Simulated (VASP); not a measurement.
The system is Ho2Sb2N.

```xyz
5
Lattice="4.3416 0.0000 0.0000 -2.1708 3.7599 0.0000 0.0000 0.0000 8.4899" Properties=species:S:1:pos:R:3 pbc="T T T"
Ho    0.0000    0.0000    5.9899
Ho    0.0000    0.0000    2.5000
Sb    2.1708    1.2533    4.2449
Sb    0.0000    2.5066    0.0000
N     2.1708    1.2533    0.0000
```

The cell was generated, and may not be a known phase.

```yaml
Program: VASP 6.6.1
Task: relaxation of cell and atoms
Functional: PBE
Potentials_or_basis: VASP PAW PBE potentials, release 64 (Ho_3, Sb, N), 4f in core
Cutoff: 600 eV
k_mesh: 4 × 4 × 2
Occupations: gaussian, width 0.2 eV
Spin: no spin polarisation
```

At the start: pressure -7.0 GPa; volume 27.72 Å³/atom.

Question: Where does the relaxation end?

Answer: Over 9 steps the energy falls by 266.6 meV/atom and the volume is 23.30 Å³/atom (-15.9 %); space group P-6m2 (No. 187, to 0.1 Å) before and after.

The path:
```
step  energy change (eV)  largest force (eV/Å)  pressure (GPa)  volume (Å³)
   1              0.0000                1.6276           -7.04       138.59
   2             -0.7033                2.2722            3.12       115.55
   3             -0.7044                2.2574            2.74       116.10
   4             -1.1325                1.0364            2.56       113.52
   5             -1.2169                0.0299            3.41       111.43
   6             -1.2214                0.1911            3.16       111.83
   7             -1.2985                0.0039           -2.25       119.83
   8             -1.3096                0.0447           -0.95       117.64
   9             -1.3329                0.0328           -0.19       116.50
```

Final structure:
```yaml
crystal:
  lattice:
    - [4.15723, 0.00000, 0.00000]
    - [-2.07862, 3.60027, 0.00000]
    - [0.00000, 0.00000, 7.78363]
  atoms:
    - { symbol: Ho, position: [0.00000, 0.00000, 0.74698] }
    - { symbol: Ho, position: [0.00000, 0.00000, 0.25302] }
    - { symbol: Sb, position: [0.66667, 0.33333, 0.50000] }
    - { symbol: Sb, position: [0.33333, 0.66667, 0.00000] }
    - { symbol: N, position: [0.66667, 0.33333, 0.00000] }
```

Caveat: the k points lie up to 0.44 Å⁻¹ apart in the final cell, too coarse for converged energies and pressures of a metal; the volume moved by over 15 % at a fixed basis, so the end points are rough; an odd number of electrons without spin polarisation forces a metal; a magnetic or distorted state may lie lower; the run has no spin polarisation; the relaxation stopped at a loose force limit of 0.08 eV/Å, so its end isn't a converged minimum.

The PBE cell relaxation behind this (5 atoms in its input) took 3.5 min on one MPI rank of Intel Xeon 6975P-C (Granite Rapids). Launch command: `mpirun -np 1 vasp_std > vasp.out`. The host was shared with other jobs, which can slow a run.
